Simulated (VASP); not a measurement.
Mn:

```
Mn
1.0
     2.55179    0.00000    0.00000
    -1.27589    2.20991    0.00000
     0.00000    0.00000    8.33414
Mn
4
Direct
  0.00000 0.00000 0.00000
  0.00000 0.00000 0.50000
  0.33333 0.66667 0.25000
  0.66667 0.33333 0.75000
```

| Property | Result |
| --- | --- |
| Program | VASP 6.6.1 |
| Task | relaxation of cell and atoms |
| Functional | BLYP |
| Potentials or basis | VASP PAW PBE potentials, release 64 (Mn_pv) |
| Cutoff | 600 eV |
| k mesh | 14 × 14 × 4 |
| Occupations | fermi-dirac, width 0.1 eV |
| Spin | no spin polarisation |

At the start: pressure -12.3 GPa; volume 11.75 Å³/atom.

**Question.** How do energy, volume and symmetry change on relaxing?

**Answer.** Over 9 steps the energy falls by 27.2 meV/atom and the volume is 11.11 Å³/atom (-5.4 %); space group P6_3/mmc (No. 194, to 0.05 Å).

Step by step:
```tsv
step	energy change (eV)	largest force (eV/Å)	pressure (GPa)	volume (Å³)
1	0.0000	0.0000	-12.33	47.00
2	0.1170	0.0000	23.32	41.11
3	-0.1065	0.0000	-0.13	44.47
4	-0.1066	0.0000	0.12	44.42
5	-0.1065	0.0000	0.41	44.36
6	-0.1088	0.0000	0.31	44.38
7	-0.1088	0.0000	0.31	44.38
8	-0.1088	0.0000	-0.39	44.51
9	-0.1089	0.0000	-0.03	44.45
```

Final structure:
```xyz
4
Lattice="2.5172 0.0000 0.0000 -1.2586 2.1800 0.0000 0.0000 0.0000 8.0996" Properties=species:S:1:pos:R:3 pbc="T T T"
Mn    0.0000    0.0000    0.0000
Mn    0.0000    0.0000    4.0498
Mn    0.0000    1.4533    2.0249
Mn    1.2586    0.7266    6.0747
```

Caveat: the PAW data sets were made with another functional, which shifts forces and pressure a little; the run has no spin polarisation.

Cost: the BLYP cell relaxation behind this (4 atoms in its input) needed 7.2 min (wall time) on one MPI rank of Intel Xeon 6975P-C (Granite Rapids). The command was `mpirun -np 1 vasp_std > vasp.out`. The host was shared, so the time is rough.
